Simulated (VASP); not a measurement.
**LiH: single point with LDA**

LiH:

```
CELL_PARAMETERS angstrom
0.00000 1.95529 1.95529
1.95529 0.00000 1.95529
1.95529 1.95529 0.00000
ATOMIC_POSITIONS crystal
Li 0.00000 0.00000 0.00000
H 0.50000 0.50000 0.50000
```

```json
{"Program": "VASP 6.6.1", "Task": "single point", "Functional": "LDA", "Potentials or basis": "VASP PAW LDA potentials, release 64 (Li_sv, H)", "Cutoff": "750 eV", "k mesh": "10 × 10 × 10", "Occupations": "gaussian, width 0.02 eV", "Spin": "no spin polarisation", "Dipole correction": "no", "Further INCAR settings": "ALGO = Normal; EDIFF = 1e-06; NBANDS = 9"}
```

```json
{
  "Pressure": "-0.2 GPa",
  "Band gap on the k mesh": "2.54 eV"
}
```

Levels at points of the mesh, in eV from the valence-band top:
```csv
k point,band 1,band 2,band 3,band 4,band 5,band 6,band 7
"(0.00, 0.00, 0.00)",-43.41,-5.85,17.10,18.16,18.16,18.16,23.14
"(0.50, 0.00, 0.00)",-43.34,-2.99,4.81,14.18,16.64,16.64,19.55
"(0.50, 0.50, 0.00)",-43.32,0.00,2.54,10.75,10.75,14.12,18.02
```

Wall time 12 s on 1 thread of Intel Xeon 8481C (shared host), peak memory 0.13 GiB.

A k mesh can miss the band edges. Expect the measured gap to be larger: semilocal functionals such as LDA lack the derivative discontinuity.
